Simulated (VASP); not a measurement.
Crystal: NbN.

```
CELL_PARAMETERS angstrom
0.00000 2.22109 2.22109
2.22109 0.00000 2.22109
2.22109 2.22109 0.00000
ATOMIC_POSITIONS crystal
Nb 0.50000 0.50000 0.50000
N 0.00000 0.00000 0.00000
```

Base run:

```yaml
Program: VASP 6.6.1
Functional: revPBE
Potentials_or_basis: VASP PAW PBE potentials, release 64 (Nb_sv, N)
Cutoff: 600 eV
k_mesh: 7 × 7 × 7
Occupations: fermi-dirac, width 0.1 eV
Spin: no spin polarisation
```

Its results: band gap on the k mesh zero (bands 9 and 10 overlap by 3.09 eV); pressure -1.8 GPa.

**Question.** The run is repeated on the same cell with these changes: functional from revPBE to r2SCAN; cutoff from 600 eV to 660 eV. What comes out?

**Answer.** Band gap on the k mesh zero (bands 9 and 10 overlap by 3.17 eV); pressure -6.5 GPa.

Caveats: the PAW data sets were made with another functional, which shifts forces and pressure a little; the cell stands under tension (at least some runs).

Wall time of the runs with 2 atoms in the input: revPBE single point, 12 s; r2SCAN single point, 47 s. They ran on one MPI rank of Intel Xeon Platinum 8259CL (Skylake/Cascade Lake). The times give a sense of scale, and aren't a controlled comparison. The hosts were shared with other jobs.
